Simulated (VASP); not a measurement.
# LaMnAs3 (Pm-3m) in VASP: single point with PBE

Aim: the single point of LaMnAs3 with PBE.

All numbers are computed with VASP 6.6.1; they aren't measurements. Logs are shortened: lines on timing, memory, paths and dates and some standing lists are left out, and cuts for length are marked.

**1. The cell of the first run**

Symmetry: Pm-3m, No. 221, cubic system. The conventional cell has a = 4.574 Å, b = 4.574 Å, c = 4.574 Å, α = 90.00°, β = 90.00°, γ = 90.00°. La (site symmetry m-3m) has 12 As at 3.23 Å and 8 Mn at 3.96 Å within 4.3 Å. As (site symmetry 4/mmm) has 2 Mn at 2.29 Å within 3.0 Å. Mn (site symmetry m-3m) has 6 As at 2.29 Å within 3.0 Å.

**2. Single point, PBE**

The input, POSCAR:

```
LaMnAs3
1.0
    4.5739020000      0.0000000000      0.0000000000
    0.0000000000      4.5739020000      0.0000000000
    0.0000000000      0.0000000000      4.5739020000
La As Mn
1 3 1
Direct
    0.0000000000      0.0000000000      0.0000000000
    0.5000000000      0.5000000000      0.0000000000
    0.0000000000      0.5000000000      0.5000000000
    0.5000000000      0.0000000000      0.5000000000
    0.5000000000      0.5000000000      0.5000000000
```

The input, INCAR.step1:

```
SYSTEM = LaMnAs3
ALGO     = Normal         ! electronic algorithm
EDIFF    = 1E-6           ! SCF threshold, eV
ENCUT    = 400            ! plane-wave cutoff, eV
GGA      = PE             ! functional
GGA_COMPAT= .FALSE.      
ISIF     = 2              ! what is computed and relaxed
ISMEAR   = -1             ! smearing method
LASPH    = .TRUE.         ! aspherical terms in the spheres
LCHARG   = .TRUE.         ! write CHGCAR
LMAXMIX  = 6              ! l up to which the mixer works
LORBIT   = 11             ! projections on sites
LREAL    = .FALSE.        ! projectors in reciprocal space
LWAVE    = .FALSE.        ! write WAVECAR
NBANDS   = 28             ! bands
NEDOS    = 2001           ! points of the DOS
NELM     = 200            ! most SCF steps
PREC     = Accurate       ! precision mode
SIGMA    = 0.1            ! smearing width, eV
```

The input, KPOINTS.step1:

```
k-points
0
G
  7 7 7
  0 0 0
```

The input, INCAR.step2:

```
SYSTEM = LaMnAs3
ALGO     = Normal         ! electronic algorithm
EDIFF    = 1E-6           ! SCF threshold, eV
ENCUT    = 400            ! plane-wave cutoff, eV
GGA      = PE             ! functional
GGA_COMPAT= .FALSE.      
ICHARG   = 11             ! starting density
ISIF     = 2              ! what is computed and relaxed
ISMEAR   = -5             ! smearing method
LASPH    = .TRUE.         ! aspherical terms in the spheres
LCHARG   = .FALSE.        ! write CHGCAR
LMAXMIX  = 6              ! l up to which the mixer works
LORBIT   = 11             ! projections on sites
LREAL    = .FALSE.        ! projectors in reciprocal space
LWAVE    = .FALSE.        ! write WAVECAR
NEDOS    = 2001           ! points of the DOS
NELM     = 200            ! most SCF steps
PREC     = Accurate       ! precision mode
SIGMA    = 0.1            ! smearing width, eV
```

The input, KPOINTS.step2:

```
k-points
0
G
  11 11 11
  0 0 0
```

Potentials or basis: VASP PAW PBE potentials, release 64 (La, As, Mn_pv).

Run with:

```
> cat potpaw_PBE.64/La/POTCAR potpaw_PBE.64/As/POTCAR potpaw_PBE.64/Mn_pv/POTCAR > POTCAR
> cp INCAR.step1 INCAR
> cp KPOINTS.step1 KPOINTS
> mpirun -np 1 vasp_std > vasp.out
> cp INCAR.step2 INCAR
> cp KPOINTS.step2 KPOINTS
> mpirun -np 1 vasp_std > vasp.out
```

OUTCAR:

```text
SYSTEM = LaMnAs3
   EDIFF = 1E-6
   ENCUT = 400
   GGA = PE
   ICHARG = 11
   ISIF = 2
   ISMEAR = -5
   LASPH = .TRUE.
   LORBIT = 11
   LREAL = .FALSE.
   NELM = 200
   PREC = Accurate

 ion  position               nearest neighbor table
   1  0.000  0.000  0.000-   2 3.23   3 3.23   4 3.23   3 3.23   4 3.23   2 3.23   3 3.23   3 3.23
                             2 3.23   4 3.23   4 3.23   2 3.23
   2  0.500  0.500  0.000-   5 2.29   5 2.29   1 3.23   1 3.23   1 3.23   1 3.23
   3  0.000  0.500  0.500-   5 2.29   5 2.29   1 3.23   1 3.23   1 3.23   1 3.23
   4  0.500  0.000  0.500-   5 2.29   5 2.29   1 3.23   1 3.23   1 3.23   1 3.23
   5  0.500  0.500  0.500-   2 2.29   3 2.29   4 2.29   2 2.29   4 2.29   3 2.29

  LATTYP: Found a simple cubic cell.
 ALAT       =     4.5739020000

  Lattice vectors:

 A1 = (   4.5739020000,   0.0000000000,   0.0000000000)
 A2 = (   0.0000000000,   4.5739020000,   0.0000000000)
 A3 = (   0.0000000000,   0.0000000000,   4.5739020000)

Analysis of symmetry for initial positions (statically):
=====================================================================
 Subroutine PRICEL returns:
 Original cell was already a primitive cell.

 Routine SETGRP: Setting up the symmetry group for a
 simple cubic supercell.

 Subroutine GETGRP returns: Found 48 space group operations
 (whereof 48 operations were pure point group operations)
 out of a pool of 48 trial point group operations.

The static configuration has the point symmetry O_h .

Analysis of symmetry for dynamics (positions and initial velocities):
=====================================================================
 Subroutine PRICEL returns:
 Original cell was already a primitive cell.

 Routine SETGRP: Setting up the symmetry group for a
 simple cubic supercell.

 Subroutine GETGRP returns: Found 48 space group operations
 (whereof 48 operations were pure point group operations)
 out of a pool of 48 trial point group operations.

The dynamic configuration has the point symmetry O_h .

 Subroutine INISYM returns: Found 48 space group operations
 (whereof 48 operations are pure point group operations),
 and found     1 'primitive' translations

----------------------------------------------------------------------------------------

                                     Primitive cell

  volume of cell :      95.6887

  direct lattice vectors                    reciprocal lattice vectors
     4.573902000  0.000000000  0.000000000     0.218631707  0.000000000  0.000000000
     0.000000000  4.573902000  0.000000000     0.000000000  0.218631707  0.000000000
     0.000000000  0.000000000  4.573902000     0.000000000  0.000000000  0.218631707

  length of vectors
     4.573902000  4.573902000  4.573902000     0.218631707  0.218631707  0.218631707

  position of ions in fractional coordinates (direct lattice)
     0.000000000  0.000000000  0.000000000
     0.500000000  0.500000000  0.000000000
     0.000000000  0.500000000  0.500000000
     0.500000000  0.000000000  0.500000000
     0.500000000  0.500000000  0.500000000

  ion indices of the primitive-cell ions
   primitive index   ion index
                 1           1
                 2           2
                 3           3
                 4           4
                 5           5

----------------------------------------------------------------------------------------

 KPOINTS: k-points

Automatic generation of k-mesh.
 Grid dimensions read from file:
 generate k-points for:   11   11   11

 Generating k-lattice:

  Cartesian coordinates                     Fractional coordinates (reciprocal lattice)
     0.019875610  0.000000000  0.000000000     0.090909091  0.000000000  0.000000000
     0.000000000  0.019875610  0.000000000     0.000000000  0.090909091  0.000000000
     0.000000000  0.000000000  0.019875610     0.000000000  0.000000000  0.090909091

  Length of vectors
     0.019875610  0.019875610  0.019875610

  Shift w.r.t. Gamma in fractional coordinates (k-lattice)
     0.000000000  0.000000000  0.000000000

 TETIRR: Found    651 inequivalent tetrahedra from     7986

 Subroutine IBZKPT returns following result:
 ===========================================

 Found     56 irreducible k-points:

 Following reciprocal coordinates:
            Coordinates               Weight
  0.000000  0.000000  0.000000      1.000000
  0.090909  0.000000  0.000000      6.000000
  0.181818  0.000000  0.000000      6.000000
  0.272727  0.000000  0.000000      6.000000
  0.363636  0.000000  0.000000      6.000000
  0.454545  0.000000  0.000000      6.000000
[... 16 lines left out ...]
  0.181818  0.090909  0.090909     24.000000
  0.272727  0.090909  0.090909     24.000000
 [... further k-points ...]
   k-points           NKPTS =     56   k-points in BZ     NKDIM =     56   number of bands    NBANDS=     23
   number of dos      NEDOS =   2001   number of ions     NIONS =      5
   total plane-waves  NPLWV =  27000
   dimension x,y,z NGX =    30 NGY =   30 NGZ =   30
   dimension x,y,z NGXF=    60 NGYF=   60 NGZF=   60
   ions per type =               1   3   1
   NGX,Y,Z   is equivalent  to a cutoff of  10.90, 10.90, 10.90 a.u.
   NGXF,Y,Z  is equivalent  to a cutoff of  21.81, 21.81, 21.81 a.u.
 SYSTEM =  LaMnAs3
   PREC   = accura    normal or accurate (medium, high low for compatibility)
   ISTART =      0    job   : 0-new  1-cont  2-samecut
   ICHARG =     11    charge: 1-file 2-atom 10-const
   ISPIN  =      1    spin polarized calculation?
   LNONCOLLINEAR =      F non collinear calculations
   LSORBIT =      F    spin-orbit coupling
   LASPH  =      T    aspherical Exc in radial PAW
   ENCUT  =  400.0 eV  29.40 Ry    5.42 a.u.   7.46  7.46  7.46*2*pi/ulx,y,z
   NELM   =    200;   NELMIN=  2; NELMDL=  0     # of ELM steps
   EDIFF  = 0.1E-05   stopping-criterion for ELM
   LREAL  =      F    real-space projection
[... 7 lines left out ...]
   TEBEG  =    0.0;   TEEND  =   0.0 temperature during run
   PSTRESS=    0.0 pullay stress
   NELECT =      39.0000    total number of electrons
   NUPDOWN=      -1.0000    fix difference up-down
   EMIN   =  10.00;   EMAX   =-10.00  energy-range for DOS
   EFERMI =   0.00;   METHOD = LEGACY
   ISMEAR =    -5;   SIGMA  =   0.10  broadening in eV -4-tet -1-fermi 0-gaus
   EFERMI_NEDOS =   21; number of points for ismear=-14 and -15
   IALGO  =     38    algorithm
   IMIX   =      4    mixing-type and parameters
     AMIX     =   0.40;   BMIX     =  1.00
     AMIX_MAG =   1.60;   BMIX_MAG =  1.00
  volume/ion in A,a.u.               =      19.14       129.15
  Fermi-wavevector in a.u.,A,eV,Ry     =   1.213788  2.293727 20.045210  1.473281
  Thomas-Fermi vector in A             =   2.349229
   LORBIT       =     11    0 simple, 1 ext, 2 COOP (PROOUT), +10 PAW based schemes
   GGA     = PE    functional components
   LHFCALC =     F    Hartree Fock is set to
   AEXX    =    0.0000 exact exchange contribution
   IVDW    =     0    specifies the selected vdW correction
   LEPSILON=     F    determine dielectric tensor
   LRPA    =     F    only Hartree local field effects (RPA)
 non-spin polarized calculation
 Fermi weights with tetrahedron method with Bloechl corrections
  energy-cutoff  :      400.00
  volume of cell :       95.69
 maximum number of plane-waves:      1767
 NGX is ok and might be reduce to    30

 number of electron      38.9999957 magnetization

 Free energy of the ion-electron system (eV)
  ---------------------------------------------------
  ext. energy  EPLUGINS =         0.00000000
  ---------------------------------------------------
  free energy    TOTEN  =       -29.12869557 eV

  energy without entropy =      -29.12869557  energy(sigma->0) =      -29.12869557

 E-fermi :   8.3502     XC(G=0): -11.0246

 val. band max:        8.4045584382   @ k =   0.2727   0.2727   0.2727
 cond. band min:       8.2919942803   @ k =   0.1818   0.1818   0.1818
 fundamental gap:     -0.1125641579
 Fermi energy:         8.3502013545

 k-point     1 :       0.0000    0.0000    0.0000
  band No.  band energies     occupation
      1     -39.7307      2.00000
      2     -39.7307      2.00000
      3     -39.7307      2.00000
      4     -24.3583      2.00000
      5      -8.1717      2.00000
      6      -8.1717      2.00000
[... 15 lines left out ...]
     22       9.9487      0.00000
     23       9.9828      0.00000

 k-point     2 :       0.0909    0.0000    0.0000
  band No.  band energies     occupation
      1     -39.7307      2.00000
      2     -39.7307      2.00000
      3     -39.7306      2.00000
      4     -24.3576      2.00000
      5      -8.2071      2.00000
      6      -8.1691      2.00000
[... 15 lines left out ...]
     22       9.5073      0.00000
     23       9.9858      0.00000

 k-point     3 :       0.1818    0.0000    0.0000
  band No.  band energies     occupation
      1     -39.7308      2.00000
      2     -39.7308      2.00000
      3     -39.7301      2.00000
      4     -24.3559      2.00000
      5      -8.2969      2.00000
      6      -8.1620      2.00000
[... 15 lines left out ...]
     22       9.1419      0.00000
     23       9.7965      0.00000
[... 495 lines left out ...]
 k-point    23 :       0.1818    0.0909    0.0909
  band No.  band energies     occupation
      1     -39.7305      2.00000
      2     -39.7305      2.00000
      3     -39.7299      2.00000
      4     -24.3546      2.00000
      5      -8.2924      2.00000
      6      -8.1931      2.00000
[... 15 lines left out ...]
     22       8.8999     -0.00187
     23       9.6853      0.00000

 k-point    24 :       0.2727    0.0909    0.0909
  band No.  band energies     occupation
      1     -39.7305      2.00000
      2     -39.7305      2.00000
      3     -39.7293      2.00000
      4     -24.3524      2.00000
      5      -8.3926      2.00000
      6      -8.1829      2.00000
[... 15 lines left out ...]
     22       8.7621     -0.00144
     23       9.7231      0.00000

 [... further k-points ...]

------------------------ aborting loop because EDIFF is reached ----------------------------------------

  FORCE on cell =-STRESS in cart. coord.  units (eV):
  Direction    XX          YY          ZZ          XY          YZ          ZX
  --------------------------------------------------------------------------------------
  -------------------------------------------------------------------------------------
  Total        5.9590559      5.9590559      5.9590559      0.0000000      0.0000000      0.0000000
  in kB       99.7763192     99.7763192     99.7763192      0.0000000      0.0000000      0.0000000
  external PRESSURE =      99.7763192 kB  Pullay stress =       0.0000000 kB

 VOLUME and BASIS-vectors are now :
 -----------------------------------------------------------------------------
  energy-cutoff  :      400.00
  volume of cell :       95.69
      direct lattice vectors                 reciprocal lattice vectors
     4.573902000  0.000000000  0.000000000     0.218631707  0.000000000  0.000000000
     0.000000000  4.573902000  0.000000000     0.000000000  0.218631707  0.000000000
     0.000000000  0.000000000  4.573902000     0.000000000  0.000000000  0.218631707

 POSITION                                       TOTAL-FORCE (eV/Angst)
 -----------------------------------------------------------------------------------
      0.00000      0.00000      0.00000         0.000000      0.000000      0.000000
      2.28695      2.28695      0.00000         0.000000      0.000000      0.000000
      0.00000      2.28695      2.28695         0.000000      0.000000      0.000000
      2.28695      0.00000      2.28695         0.000000      0.000000      0.000000
      2.28695      2.28695      2.28695         0.000000      0.000000      0.000000
 -----------------------------------------------------------------------------------
    total drift:                                0.000000      0.000000      0.000000

  FREE ENERGIE OF THE ION-ELECTRON SYSTEM (eV)
  ---------------------------------------------------
  free  energy   TOTEN  =       -29.1286955733 eV

  energy  without entropy=      -29.1286955733  energy(sigma->0) =      -29.12869557

 total charge

# of ion       s       p       d       f       tot
--------------------------------------------------
    1        2.009   5.627   0.662   0.234   8.532
    2        1.267   1.508   0.057   0.000   2.832
    3        1.267   1.508   0.057   0.000   2.832
    4        1.267   1.508   0.057   0.000   2.832
    5        0.339   6.368   5.439   0.000  12.146
--------------------------------------------------
tot          6.151  16.518   6.271   0.234  29.174
```

Run time: 3.6 min. Hardware: 1 thread of Intel Xeon 8259CL, shared host; peak memory 0.24 GiB.

What came out:

```yaml
Valence_electrons_inside_the_program's_atomic_spheres: La 8.53; As 2.83; Mn 12.15
```

Levels at points of the mesh, in eV from the Fermi level:
```tsv
k point	band 18	band 19	band 20	band 21	band 22	band 23
(0.00, 0.00, 0.00)	-0.86	-0.86	-0.53	-0.53	1.60	1.63
```

Caveat: spin-orbit coupling is left out, which moves the levels of the heavy elements; an odd number of electrons without spin polarisation forces a metal; a magnetic or distorted state may lie lower; the run has no spin polarisation.
